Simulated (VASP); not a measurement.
# Au in VASP: single point with PBEsol

Aim: the single point of Au with PBEsol.

All numbers are computed with VASP 6.6.1; they aren't measurements. Logs are shortened: lines on timing, memory, paths and dates and some standing lists are left out, and cuts for length are marked.

## 1. The cell of the first run

The cell holds a sublattice, 2 atoms: a = 4.804 Å, b = 4.804 Å, c = 4.119 Å, α = 90.00°, β = 90.00°, γ = 120.00°.

## 2. Single point, PBEsol

The input, INCAR:

```
  ALGO = Normal
  EDIFF = 1E-6
  ENCUT = 400
  GGA = PS
  GGA_COMPAT = F
  ISIF = 2
  ISMEAR = 0
  LASPH = T
  LCHARG = T
  LELF = T
  LREAL = F
  LVHAR = T
  LWAVE = F
  NBANDS = 18
  NELM = 120
  PREC = Accurate
  SIGMA = 0.1
```

The input, KPOINTS:

```
k-points
0
Gamma
  9 9 8
```

The input, POSCAR:

```
Au
1.0
    4.8040000000      0.0000000000      0.0000000000
   -2.4020000000      4.1603860398      0.0000000000
    0.0000000000      0.0000000000      4.1190000000
Au
2
Direct
    0.3333333333      0.6666666667      0.5000000000
    0.6666666667      0.3333333333      0.5000000000
```

Potentials or basis: VASP PAW PBE potentials, release 64 (Au).

On the command line:

```sh
$ cat potpaw_PBE.64/Au/POTCAR > POTCAR
$ mpirun -np 1 vasp_std > vasp.out
```

OUTCAR:

```text
EDIFF = 1E-6
   ENCUT = 400
   GGA = PS
   ISIF = 2
   ISMEAR = 0
   LASPH = T
   LREAL = F
   NELM = 120
   PREC = Accurate

 ion  position               nearest neighbor table
   1  0.333  0.667  0.500-   2 2.77   2 2.77   2 2.77
   2  0.667  0.333  0.500-   1 2.77   1 2.77   1 2.77

  LATTYP: Found a hexagonal cell.
 ALAT       =     4.8040000000
 C/A-ratio  =     0.8574104913

  Lattice vectors:

 A1 = (   4.8040000000,   0.0000000000,   0.0000000000)
 A2 = (  -2.4020000000,   4.1603860398,   0.0000000000)
 A3 = (   0.0000000000,   0.0000000000,   4.1190000000)

Analysis of symmetry for initial positions (statically):
=====================================================================
 Subroutine PRICEL returns:
 Original cell was already a primitive cell.

 Routine SETGRP: Setting up the symmetry group for a
 hexagonal supercell.

 Subroutine GETGRP returns: Found 24 space group operations
 (whereof 24 operations were pure point group operations)
 out of a pool of 24 trial point group operations.

The static configuration has the point symmetry D_6h.

Analysis of symmetry for dynamics (positions and initial velocities):
=====================================================================
 Subroutine PRICEL returns:
 Original cell was already a primitive cell.

 Routine SETGRP: Setting up the symmetry group for a
 hexagonal supercell.

 Subroutine GETGRP returns: Found 24 space group operations
 (whereof 24 operations were pure point group operations)
 out of a pool of 24 trial point group operations.

The dynamic configuration has the point symmetry D_6h.

 Subroutine INISYM returns: Found 24 space group operations
 (whereof 24 operations are pure point group operations),
 and found     1 'primitive' translations

----------------------------------------------------------------------------------------

                                     Primitive cell

  volume of cell :      82.3244

  direct lattice vectors                    reciprocal lattice vectors
     4.804000000  0.000000000  0.000000000     0.208159867  0.120181155  0.000000000
    -2.402000000  4.160386040  0.000000000     0.000000000  0.240362310  0.000000000
     0.000000000  0.000000000  4.119000000     0.000000000  0.000000000  0.242777373

  length of vectors
     4.804000000  4.804000000  4.119000000     0.240362310  0.240362310  0.242777373

[... 71 lines left out ...]
   PREC   = accura    normal or accurate (medium, high low for compatibility)
   ISTART =      0    job   : 0-new  1-cont  2-samecut
   ICHARG =      2    charge: 1-file 2-atom 10-const
   ISPIN  =      1    spin polarized calculation?
   LNONCOLLINEAR =      F non collinear calculations
   LSORBIT =      F    spin-orbit coupling
   LASPH  =      T    aspherical Exc in radial PAW
   ENCUT  =  400.0 eV  29.40 Ry    5.42 a.u.   7.83  7.83  6.72*2*pi/ulx,y,z
   NELM   =    120;   NELMIN=  2; NELMDL= -5     # of ELM steps
   EDIFF  = 0.1E-05   stopping-criterion for ELM
   LREAL  =      F    real-space projection
   EDIFFG = 0.1E-04   stopping-criterion for IOM
   NSW    =      0    number of steps for IOM
   IBRION =     -1    ionic relax: 0-MD 1-quasi-New 2-CG
   NFREE  =      0    steps in history (QN), initial steepest desc. (CG)
   ISIF   =      2    stress and relaxation
   ISYM   =      2    0-nonsym 1-usesym 2-fastsym
   POTIM  = 0.5000    time-step for ionic-motion
   TEBEG  =    0.0;   TEEND  =   0.0 temperature during run
   PSTRESS=    0.0 pullay stress
   NELECT =      22.0000    total number of electrons
   NUPDOWN=      -1.0000    fix difference up-down
   EMIN   =  10.00;   EMAX   =-10.00  energy-range for DOS
   EFERMI =   0.00;   METHOD = LEGACY
   ISMEAR =     0;   SIGMA  =   0.10  broadening in eV -4-tet -1-fermi 0-gaus
   EFERMI_NEDOS =   21; number of points for ismear=-14 and -15
   IALGO  =     38    algorithm
   IMIX   =      4    mixing-type and parameters
     AMIX     =   0.40;   BMIX     =  1.00
     AMIX_MAG =   1.60;   BMIX_MAG =  1.00
  volume/ion in A,a.u.               =      41.16       277.78
  Fermi-wavevector in a.u.,A,eV,Ry     =   1.054483  1.992684 15.128786  1.111934
  Thomas-Fermi vector in A             =   2.189645
   LORBIT       =      0    0 simple, 1 ext, 2 COOP (PROOUT), +10 PAW based schemes
   GGA     = PS    functional components
   LHFCALC =     F    Hartree Fock is set to
   AEXX    =    0.0000 exact exchange contribution
   IVDW    =     0    specifies the selected vdW correction
   LEPSILON=     F    determine dielectric tensor
   LRPA    =     F    only Hartree local field effects (RPA)
 non-spin polarized calculation
 Gauss-broadening in eV      SIGMA  =   0.10
  energy-cutoff  :      400.00
  volume of cell :       82.32
 maximum number of plane-waves:      1514
 NGX is ok and might be reduce to    32

 number of electron      22.0000008 magnetization

 Free energy of the ion-electron system (eV)
  ---------------------------------------------------
  ext. energy  EPLUGINS =         0.00000000
  ---------------------------------------------------
  free energy    TOTEN  =        -5.00051403 eV

  energy without entropy =       -4.99630075  energy(sigma->0) =       -4.99840739

 E-fermi :  -0.2120     XC(G=0):  -7.7594

 val. band max:       -0.2145626337   @ k =   0.3333   0.2222   0.5000
 cond. band min:      -0.0591844192   @ k =   0.4444   0.1111   0.3750
 fundamental gap:      0.1553782145
 Fermi energy:        -0.2120453097

 k-point     1 :       0.0000    0.0000    0.0000
  band No.  band energies     occupation
      1      -4.6845      2.00000
      2      -2.9459      2.00000
      3      -2.9459      2.00000
      4      -2.6410      2.00000
      5      -2.6085      2.00000
      6      -2.6085      2.00000
[... 481 lines left out ...]
      5      -2.1923      2.00000
      6      -2.1923      2.00000
[... 10 lines left out ...]
     17      10.7405      0.00000
     18      10.7405      0.00000

 [... further k-points ...]
[... 5 lines left out ...]
  --------------------------------------------------------------------------------------
  -------------------------------------------------------------------------------------
  Total       -4.6857154     -4.6857154     -1.1312325      0.0000000      0.0000000      0.0000000
  in kB      -91.1922793    -91.1922793    -22.0157772      0.0000000      0.0000000      0.0000000
  external PRESSURE =     -68.1334452 kB  Pullay stress =       0.0000000 kB

 VOLUME and BASIS-vectors are now :
 -----------------------------------------------------------------------------
  energy-cutoff  :      400.00
  volume of cell :       82.32
      direct lattice vectors                 reciprocal lattice vectors
     4.804000000  0.000000000  0.000000000     0.208159867  0.120181155  0.000000000
    -2.402000000  4.160386040  0.000000000     0.000000000  0.240362310  0.000000000
     0.000000000  0.000000000  4.119000000     0.000000000  0.000000000  0.242777373

 POSITION                                       TOTAL-FORCE (eV/Angst)
 -----------------------------------------------------------------------------------
     -0.00000      2.77359      2.05950        -0.000000      0.000000      0.000000
      2.40200      1.38680      2.05950         0.000000     -0.000000     -0.000000
 -----------------------------------------------------------------------------------
    total drift:                               -0.000000      0.000000      0.000000

  FREE ENERGIE OF THE ION-ELECTRON SYSTEM (eV)
  ---------------------------------------------------
  free  energy   TOTEN  =        -5.0005140295 eV

  energy  without entropy=       -4.9963007488  energy(sigma->0) =       -4.99840739
```

OSZICAR:

```text
N       E                     dE             d eps       ncg     rms          rms(c)
DAV:   1     0.951994033789E+02    0.95199E+02   -0.87153E+03  2168   0.854E+02
DAV:   2    -0.307431985476E+01   -0.98274E+02   -0.92663E+02  2386   0.185E+02
DAV:   3    -0.540331886296E+01   -0.23290E+01   -0.23090E+01  2512   0.288E+01
DAV:   4    -0.541854954607E+01   -0.15231E-01   -0.15227E-01  2414   0.249E+00
DAV:   5    -0.541878075558E+01   -0.23121E-03   -0.23121E-03  2440   0.319E-01    0.515E+00
DAV:   6    -0.501061221224E+01    0.40817E+00   -0.19770E+00  2242   0.909E+00    0.408E+00
DAV:   7    -0.500399600893E+01    0.66162E-02   -0.15860E-02  2300   0.958E-01    0.237E+00
DAV:   8    -0.500048757990E+01    0.35084E-02   -0.38556E-03  2252   0.445E-01    0.901E-02
DAV:   9    -0.500050561143E+01   -0.18032E-04   -0.14190E-04  2340   0.826E-02    0.309E-02
DAV:  10    -0.500051204285E+01   -0.64314E-05   -0.22808E-05  2222   0.326E-02    0.662E-03
DAV:  11    -0.500051312076E+01   -0.10779E-05   -0.72219E-07  1882   0.537E-03    0.232E-03
DAV:  12    -0.500051402946E+01   -0.90870E-06   -0.80046E-07  1810   0.473E-03
   1 F= -.50005140E+01 E0= -.49984074E+01  d E =-.421328E-02
```

stdout:

```text
POSCAR found type information on POSCAR Au
 POSCAR found :  1 types and       2 ions
 scaLAPACK will be used
 -----------------------------------------------------------------------------
|                                                                             |
|                                                                             |
|     You enforced a specific xc type in the INCAR file but a different       |
|     I HOPE YOU KNOW WHAT YOU ARE DOING!                                     |
|                                                                             |
 -----------------------------------------------------------------------------

 LDA part: xc-table for (Slater+PW92), standard interpolation
 POSCAR, INCAR and KPOINTS ok, starting setup
 FFT: planning ... GRIDC
 FFT: planning ... GRID_SOFT
 FFT: planning ... GRID
 WAVECAR not read
 entering main loop
```

Wall time 71 s (1 thread of Intel Xeon 8481C, shared host); peak memory 0.2 GiB.

What came out:

| Quantity | Value |
| --- | --- |
| Free energy | -5.0005 eV |
| Pressure | -6.8 GPa |
| Band gap on the k mesh | zero (bands 11 and 12 overlap by 0.77 eV) |

Levels at points of the mesh, in eV from the Fermi level:
| k point | band 8 | band 9 | band 10 | band 11 | band 12 | band 13 | band 14 | band 15 |
| --- | --- | --- | --- | --- | --- | --- | --- | --- |
| (0.00, 0.00, 0.00) | -2.27 | -1.47 | -1.27 | -1.27 | 5.83 | 6.41 | 6.41 | 6.43 |
| (0.00, 0.00, 0.50) | -1.35 | -1.35 | -1.16 | -1.05 | 1.70 | 6.88 | 7.46 | 7.46 |

Caveat: the PAW data sets were made with another functional, which shifts forces and pressure a little; spin-orbit coupling is left out, which moves the levels of the heavy elements.

The gap in the log of VASP goes by the Fermi energy; the results here count the filled bands.